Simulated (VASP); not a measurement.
Cs, 1 atom in the cell. Symmetry: Im-3m, No. 229, cubic system. Conventional cell: a = 6.270 Å, b = 6.270 Å, c = 6.270 Å, α = 90.00°, β = 90.00°, γ = 90.00°. 

- Program: VASP 6.6.1
- Task: single point
- Functional: r2SCAN
- Potentials or basis: VASP PAW PBE potentials, release 64 (Cs_sv)
- Cutoff: 520 eV
- k mesh: 7 × 7 × 7
- Occupations: methfessel-paxton, width 0.1 eV
- Spin: no spin polarisation
- Dipole correction: no
- Further INCAR settings: ALGO = Normal; EDIFF = 1e-07; NBANDS = 10

Potentials or basis: VASP PAW PBE potentials, release 64 (Cs_sv).

Run with:

```console
$ cat potpaw_PBE.64/Cs_sv/POTCAR > POTCAR
$ cp INCAR.step1 INCAR
$ mpirun -np 1 vasp_std > vasp.out
$ cp INCAR.step2 INCAR
$ mpirun -np 1 vasp_std > vasp.out
```

Hardware: 1 thread of Intel Xeon 8481C, on a shared host.

Question: Estimate the wall time of this run.

Answer: Wall time 52 s on 1 thread of Intel Xeon 8481C, on a shared host, peak memory 0.26 GiB. Counts: k points 20.
